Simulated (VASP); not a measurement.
Set up this calculation in VASP 6.6.1, as the native input.

| Quantity | Value |
| --- | --- |
| Task | single point |
| Functional | PBE |
| Potentials or basis | VASP PAW PBE potentials, release 64 (Nb_sv, Cu, Zr_sv) |
| Cutoff | 520 eV |
| k mesh | 2 × 2 × 2, shifted |
| Occupations | gaussian, width 0.1 eV |
| Spin | no spin polarisation |
| Dipole correction | no |
| Further INCAR settings | LREAL = Auto; ALGO = Normal; EDIFF = 1e-06; NBANDS = 110; ISYM = 0 |

The structure of Zr2Nb3Cu3 lies in POSCAR:

```
Zr2Nb3Cu3
1.0
    6.7859928652      0.3618492023      0.3000026889
    0.3417871369      6.9253260480     -0.0611996852
    0.2674023354     -0.0988296060      5.8663904658
Nb Cu Zr
6 6 4
Direct
    0.8329250054      0.8273713834      0.2012380303
    0.0577678912      0.4646572765      0.4856438605
    0.8368362218      0.8083781624      0.6759051175
    0.1196942387      0.1138538933     -0.0127272769
    0.2496028422      0.7697275595      0.7547458732
    0.7950735991      0.2499869577      0.2496255796
    0.3466909685      0.3819261171      0.7841977590
    0.0644341154      0.0599598732      0.4838385594
    0.6050886433      0.6059692112      0.9698091585
    0.3893680176      0.3475742031      0.1720292009
    0.0137537800      0.5119141463      0.9820226190
    0.5210288479      0.0078284372     -0.0212717899
    0.4581298457      0.0705598589      0.4840846722
    0.7632324247      0.2636483938      0.7679338173
    0.2623244269      0.7481181470      0.2289333454
    0.5769268881      0.5665783650      0.4697314479
```

These files were run (other wordings do the same):

INCAR

```
PREC = Accurate
ENCUT = 520
EDIFF = 1E-6
ISMEAR = 0
SIGMA = 0.1
LREAL = Auto
LASPH = T
NELM = 60
ALGO = Normal
ISIF = 2
LWAVE = F
LCHARG = T
GGA = PE
LELF = T
LVHAR = T
ISYM = 0
NBANDS = 110
```

KPOINTS

```
Automatic mesh
0
Gamma
  2 2 2
  0.5 0.5 0.5
```

Potentials or basis: VASP PAW PBE potentials, release 64 (Nb_sv, Cu, Zr_sv).

The run is started by

```console
$ cat potpaw_PBE.64/Nb_sv/POTCAR potpaw_PBE.64/Cu/POTCAR potpaw_PBE.64/Zr_sv/POTCAR > POTCAR
$ mpirun -np 1 vasp_std > vasp.out
```

It gave:

| Quantity | Value |
| --- | --- |
| Pressure | 0.1 GPa |
| Largest force | 0.049 eV/Å |
| Band gap on the k mesh | zero (bands 96 and 97 overlap by 0.03 eV) |

Caveat: the k points lie up to 0.54 Å⁻¹ apart.

Wall time 10 min on 1 thread of Oxide Virtual Turin-like Processor (shared host), peak memory 0.38 GiB.
